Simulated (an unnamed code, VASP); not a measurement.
## One calculation of Ir, two programs

```
Ir
1.0
     0.00000    1.93516    1.93516
     1.93516    0.00000    1.93516
     1.93516    1.93516    0.00000
Ir
1
Direct
  0.00000 0.00000 0.00000
```

Alike in both runs: functional PBE; k mesh 18 × 18 × 18; occupations gaussian, width 0.1 eV; no spin polarisation.

The unnamed code relaxed the structure, and its values are those at the end. VASP's run is a single point on that final structure, the one shown.

```csv
,VASP,unnamed code
version,VASP 6.6.1,unnamed code
potentials or method,"VASP PAW PBE potentials, release 64 (Ir)","scalar-relativistic, plane waves, PAW"
plane-wave cutoff (eV),500,420
valence electrons in the cell,9,17
```

|  | VASP | unnamed code | unnamed code less VASP |
| --- | --- | --- | --- |
| gap on the k mesh at the Fermi level (eV) | none | none | - |
| pressure (GPa) | 0.5 | 0.0 | -0.55 |

A gap of «none» marks a metal or a gap that the smearing closes. VASP's potentials hold 9 valence electrons a cell and the unnamed code's 17, so a difference there can come from the potentials and not from the codes.

Spin-orbit coupling is off throughout.

Run times:

|  | unnamed code | VASP |
| --- | --- | --- |
| wall time | 6.3 s | not given |
| run on | 2 threads | 1 core |
| processor | Intel Xeon at 2.3 GHz | Intel Xeon 8259CL |
| launch command | `dft run input.yaml --threads 2 --pin off --max-ram 6144MiB --backend cpu --events-out ev --progress --plain --runs-dir out` | `mpirun -np 1 vasp_std > vasp.out` |

Each run was timed once on a host shared with other jobs, which can slow it. The unnamed code's time covers its whole relaxation, of 5 steps. The unnamed code was a development build.
